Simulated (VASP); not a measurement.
Wanted: the native input for a VASP 6.6.1 run.

- Task: single point
- Functional: PBEsol
- Potentials or basis: VASP PAW PBE potentials, release 64 (Sn_d, Se)
- Cutoff: 400 eV
- k mesh: 10 × 10 × 1
- Occupations: fermi-dirac, width 0.02 eV
- Spin: no spin polarisation
- Dipole correction: no
- Further INCAR settings: ALGO = Normal; EDIFF = 1e-06; NBANDS = 20; NELMDL = -8

The structure of SnSe2 lies in POSCAR:

```
SnSe2
1.0
    3.8110000000      0.0000000000      0.0000000000
   -1.9055000000      3.3004228138      0.0000000000
    0.0000000000      0.0000000000     18.0557280000
Sn Se
1 2
Direct
    0.0000000000      0.0000000000      0.5000000000
    0.6666666700      0.3333333300      0.4153806500
    0.3333333300      0.6666666700      0.5846193500
```

The input as run:

INCAR

```
PREC = Accurate
ENCUT = 400
EDIFF = 1E-6
ISMEAR = -1
SIGMA = 0.02
LREAL = False
LASPH = True
NELM = 120
ALGO = Normal
ISIF = 2
LWAVE = False
LCHARG = False
GGA = PS
NBANDS = 20
GGA_COMPAT = False
NELMDL = -8
```

KPOINTS

```
regular mesh
0
Gamma
  10 10 1
```

Potentials or basis: VASP PAW PBE potentials, release 64 (Sn_d, Se).

The run is started by

```console
$ cat potpaw_PBE.64/Sn_d/POTCAR potpaw_PBE.64/Se/POTCAR > POTCAR
$ mpirun -np 1 vasp_std > vasp.out
```

Results of the run:

- Largest force: 0.590 eV/Å
- Band gap on the k mesh: 0.91 eV (least direct gap 1.20 eV)

Caveat: there is no dipole correction, which matters where the two faces differ; the PAW data sets were made with another functional, which shifts forces and pressure a little; spin-orbit coupling is left out, which moves the levels of the heavy elements.

Wall time 84 s on 1 thread of Intel Xeon 8481C, on a shared host, peak memory 0.28 GiB.
